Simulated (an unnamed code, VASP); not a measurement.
One calculation of TiAl2, two programs

```xyz
6
Lattice="1.9868 -5.9692 0.0021 2.0411 5.9870 0.0551 0.0583 0.0176 4.1239" Properties=species:S:1:pos:R:3 pbc="T T T"
Ti    2.0270   -1.7592    0.0320
Ti    2.0157    1.7806    0.0652
Al    0.0397    0.0047    0.0774
Al    2.0096   -3.8601    2.1060
Al    2.0332    4.0241    2.1326
Al    2.0135    0.0118    2.0348
```

Change from the starting cell: kmesh displaced: [4, 4, 4] Gamma-centred.

Alike in both runs: task single point; functional r2SCAN; k mesh 4 × 4 × 4; occupations gaussian, width 0.1 eV; no spin polarisation.

|  | VASP | unnamed code |
| --- | --- | --- |
| version | VASP 6.6.1 | unnamed code |
| potentials or method | VASP PAW PBE potentials, release 64 (Ti_sv, Al), cutoff 520 eV | scalar-relativistic, plane waves, PAW |
| valence electrons in the cell | 36 | 36 |

|  | VASP | unnamed code | unnamed code less VASP |
| --- | --- | --- | --- |
| gap on the k mesh at the Fermi level (eV) | none | none | - |
| pressure (GPa) | -4.2 | -4.2 | +0.04 |
| traceless stress, the component that is largest in VASP (GPa) | 3.70 | 3.69 | -0.014 |
| rms of the force components (eV/Å) | 0.527 | 0.525 | -0.0020 |

VASP's potentials were made for PBE, not for r2SCAN. Atom by atom the forces differ by 0.003 eV/Å (rms over components). A gap of «none» marks a metal or a gap that the smearing closes.

The k mesh is coarse, so the values compare programs but aren't converged.

How long it took:

|  | VASP | unnamed code |
| --- | --- | --- |
| wall time | not given | 24 s |
| run on | 1 core | 1 thread |
| processor | Intel Xeon Platinum 8488C (Sapphire Rapids) | Arm Neoverse V1 |
| launch command | `mpirun -np 1 vasp_std > vasp.out` | `dft run input.yaml --threads 1 --pin off --max-ram 2560MiB --backend cpu --events-out ev --progress --plain --runs-dir out` |

Each time is that of a single run on a host shared with other jobs, which can slow it. A run may also have computed things that aren't shown. The unnamed code was a development build.
